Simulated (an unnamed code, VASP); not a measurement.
# One calculation of SrVO3, two programs

INCAR

```
PREC = Accurate
ENCUT = 1000
EDIFF = 1E-8
ISMEAR = -1
SIGMA = 0.05
LREAL = False
LASPH = True
NELM = 200
ALGO = Normal
ISIF = 2
LWAVE = False
LCHARG = False
ISPIN = 2
MAGMOM = 0 1 0 0 0
LORBIT = 11
LMAXMIX = 4
LDAU = True
LDAUTYPE = 2
LDAUL = -1 2 -1
LDAUU = 0 2.1 0
LDAUJ = 0 0 0
LDAUPRINT = 1
GGA = PE
LEFG = True
NBANDS = 32
GGA_COMPAT = False
```

Contents of KPOINTS:

```
Automatic mesh
0
Gamma
  9 9 9
```

POSCAR

```
SrVO3
1.0
    3.8409000000      0.0000000000      0.0000000000
    0.0000000000      3.8409000000      0.0000000000
    0.0000000000      0.0000000000      3.8409000000
Sr V O
1 1 3
Direct
    0.5000000000      0.5000000000      0.5000000000
    0.0000000000      0.0000000000      0.0000000000
    0.5000000000      0.0000000000      0.0000000000
    0.0000000000      0.5000000000      0.0000000000
    0.0000000000      0.0000000000      0.5000000000
```

Input for the unnamed code:

```yaml
crystal:
  lattice:
    - [3.8409, 0.0, 0.0]
    - [0.0, 3.8409, 0.0]
    - [0.0, 0.0, 3.8409]
  atoms:
    - { symbol: Sr, position: [0.5, 0.5, 0.5] }
    - { symbol: V, position: [0.0, 0.0, 0.0], spin: 1.0 }
    - { symbol: O, position: [0.5, 0.0, 0.0] }
    - { symbol: O, position: [0.0, 0.5, 0.0] }
    - { symbol: O, position: [0.0, 0.0, 0.5] }
magnetization:
  spin_polarized: true
kpoints:
  mp_grid: { grid: [9, 9, 9] }
scf:
  occupations: { method: fermi_dirac, width: 0.05 }
hamiltonian:
  xc: pbe
  pseudopotentials: { kind: paw }
  hubbard: [{ species: V, l: d, u_eff: 2.1 }]
output:
  forces: true
  stress: true
  populations: true
  efg:
    quadrupole_moments_barn: { Sr: 0.305, V: -0.052, O: -0.02558 }
    contact_densities: true
```

Alike in both runs: task electric field gradients; functional PBE; k mesh 9 × 9 × 9; occupations fermi-dirac, width 0.05 eV; collinear spin; Hubbard terms V d U = 2.1 eV.

|  | VASP | unnamed code |
| --- | --- | --- |
| version | VASP 6.6.1 | unnamed code |
| potentials or method | VASP PAW PBE potentials, release 64 (Sr_sv, V_sv, O_h) | plane-wave PAW, scalar-relativistic |
| plane-wave cutoff (eV) | 1000 | 420 |
| valence electrons in the cell | 41 | 41 |

The unnamed code gave:

| Item | Value |
| --- | --- |
| net moment per atom (μB) | 0.20 |
| size of the moment on the site where the two differ most (μB) | 0.87 |
| size of Vzz on the site where it differs most (V/Å²) | 34.1 |

Question: What did VASP give for the same quantities?

Answer: net moment per atom (μB): 0.20; size of the moment on the site where the two differ most (μB): 1.05; size of Vzz on the site where it differs most (V/Å²): 33.7.

Site moments also hang on the region over which each program counts them. The programs project onto different local orbitals, so the same U acts differently, and such runs can settle in different states. The unnamed code's warnings: filled band counts differ across k points.

How long it took:

|  | unnamed code | VASP |
| --- | --- | --- |
| wall time | 5.5 min | not given |
| run on | 1 thread | 1 core |
| processor | Arm Neoverse N1 | Intel Xeon Platinum 8259CL (Skylake/Cascade Lake) |
| launch command | `dft run input.yaml --threads 1 --pin off --max-ram 3072MiB --backend cpu --events-out ev --progress --plain --runs-dir out` | `mpirun -np 1 vasp_std > vasp.out` |

Each time is that of a single run on a shared host, so it is rough. A run may also have computed things that aren't shown. The unnamed code was a development build.
